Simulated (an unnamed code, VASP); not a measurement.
**Two plane-wave programs on Co**

INCAR

```
SYSTEM = Co
PREC = Accurate
ENCUT = 520
EDIFF = 1E-7
ISMEAR = -1
SIGMA = 0.01
LREAL = .FALSE.
LASPH = .TRUE.
NELM = 150
ALGO = Normal
ISIF = 2
LWAVE = .FALSE.
LCHARG = .FALSE.
ISPIN = 2
MAGMOM = 1.558 1.558
LORBIT = 11
LMAXMIX = 4
GGA = CA
NBANDS = 20
```

KPOINTS

```
regular mesh
0
G
  15 15 8
  0 0 0
```

File POSCAR:

```
Co
1.0
    2.4273810165      0.0000000000      0.0000000000
   -1.2136905082      2.1021736250      0.0000000000
    0.0000000000      0.0000000000      3.9230481332
Co
2
Direct
    0.3333333333      0.6666666667      0.2500000000
    0.6666666667      0.3333333333      0.7500000000
```

Input for the unnamed code:

```yaml
crystal:
  lattice:
    - [2.4273810165, 0.0, 0.0]
    - [-1.2136905082, 2.102173625, 0.0]
    - [0.0, 0.0, 3.9230481332]
  atoms:
    - { symbol: Co, position: [0.3333333333, 0.6666666667, 0.25], spin: 1.558 }
    - { symbol: Co, position: [0.6666666667, 0.3333333333, 0.75], spin: 1.558 }
hamiltonian:
  xc: lda
  pseudopotentials:
    kind: paw
    paw:
      Co: "pseudopotentials/Co.paw"
basis:
  ecutwfc: 420
  fft_grid_basis: typed
kpoints:
  mp_grid: { grid: [15, 15, 8], shift: [0, 0, 0] }
magnetization:
  spin_polarized: true
scf:
  occupations: { method: fermi_dirac, width: 0.01 }
  lower_state_search: "off"
output:
  stress: true
```

Alike in both runs: task single point; functional LDA; k mesh 15 × 15 × 8; occupations fermi-dirac, width 0.01 eV; collinear spin.

|  | VASP | unnamed code |
| --- | --- | --- |
| version | VASP 6.6.1 | unnamed code |
| potentials or method | VASP PAW LDA potentials, release 64 (Co), cutoff 520 eV | plane waves (420 eV) with PAW, scalar-relativistic |
| valence electrons in the cell | 18 | 34 |

|  | VASP | unnamed code | unnamed code less VASP |
| --- | --- | --- | --- |
| pressure (GPa) | -0.9 | 0.4 | +1.29 |
| traceless stress, the component that is largest in VASP (GPa) | -0.78 | -0.70 | +0.077 |
| net moment per atom (μB) | 1.51 | 1.54 | +0.031 |
| size of the moment on the site where the two differ most (μB) | 1.50 | 1.58 | +0.082 |

LDA's correlation is that of Perdew and Zunger in VASP and of Perdew and Wang (1992) in the unnamed code. Site moments also hang on the region over which each program counts them. VASP's potentials hold 18 valence electrons a cell and the unnamed code's 34, so a difference there can come from the potentials and not from the codes.

Run times:

|  | unnamed code | VASP |
| --- | --- | --- |
| wall time | 6.1 s | not given |
| run on | 2 threads | 1 core |
| processor | Arm Neoverse V1 | Intel Xeon 6975P-C (Granite Rapids) |
| launch command | `dft run input.yaml --threads 2 --pin off --max-ram 5120MiB --backend cpu --events-out ev --progress --plain --runs-dir out` | `mpirun -np 1 vasp_std > vasp.out` |

Each run was timed once on a shared host, so it is rough. A time includes anything else that the run computed. The unnamed code was a development build.
